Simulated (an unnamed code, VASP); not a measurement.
Tl2B6Te: VASP beside the unnamed code

```xyz
9
Lattice="-2.4762 2.4762 6.2170 2.4762 -2.4762 6.2170 2.4762 2.4762 -6.2170" Properties=species:S:1:pos:R:3 pbc="T T T"
Tl    2.4762    0.0000    3.1200
Tl    0.0000    2.4762    3.1200
B     0.8541   -0.8541    6.1591
B    -0.8541    0.8541    6.1591
B     0.0000    0.0000    7.3959
B     0.0000    0.0000    4.9217
B     0.8541    0.8541    6.1591
B     1.6220    1.6220   -0.0579
Te    0.0000    0.0000    0.3207
```

Change from the starting cell: the structure that the rattled cell fell into.

Alike in both runs: functional PBE; k mesh 10 × 10 × 10; occupations gaussian, width 0.1 eV; no spin polarisation.

The unnamed code relaxed the structure, and its values are those at the end. VASP's run is a single point on that final structure, the one shown.

|  | VASP | unnamed code |
| --- | --- | --- |
| version | VASP 6.6.1 | unnamed code |
| potentials or method | VASP PAW PBE potentials, release 64 (Tl_d, B, Te) | scalar-relativistic, plane waves, PAW |
| plane-wave cutoff (eV) | 520 | 420 |
| valence electrons in the cell | 50 | 60 |

The unnamed code gave:

| Quantity | Value |
| --- | --- |
| gap on the k mesh at the Fermi level (eV) | none |
| pressure (GPa) | 0.0 |
| rms of the force components (eV/Å) | 0.002 |

Problem. Estimate VASP's values.

Solution. gap on the k mesh at the Fermi level (eV): none; pressure (GPa): 0.0; rms of the force components (eV/Å): 0.010.

A gap of «none» marks a metal or a gap that the smearing closes. With one functional, cell and mesh, what is left measures potentials, basis and numerics. VASP's potentials hold 50 valence electrons a cell and the unnamed code's 60, so a difference there can come from the potentials and not from the codes.

Spin-orbit coupling is off throughout.

How long it took:

|  | VASP | unnamed code |
| --- | --- | --- |
| wall time | not given | 118 s |
| run on | 1 core | 1 thread |
| processor | Intel Xeon Platinum 8488C (Sapphire Rapids) | Intel Xeon Platinum 8559C (Emerald Rapids) |
| launch command | `mpirun -np 1 vasp_std > vasp.out` | `dft run input.yaml --threads 1 --pin off --max-ram 2048MiB --backend cpu --events-out ev --progress --plain --runs-dir out` |

Each time is that of a single run on a shared host, so it is rough. The unnamed code's time covers its whole relaxation, of 4 steps. The unnamed code was a development build. These times show the scale of the cost.
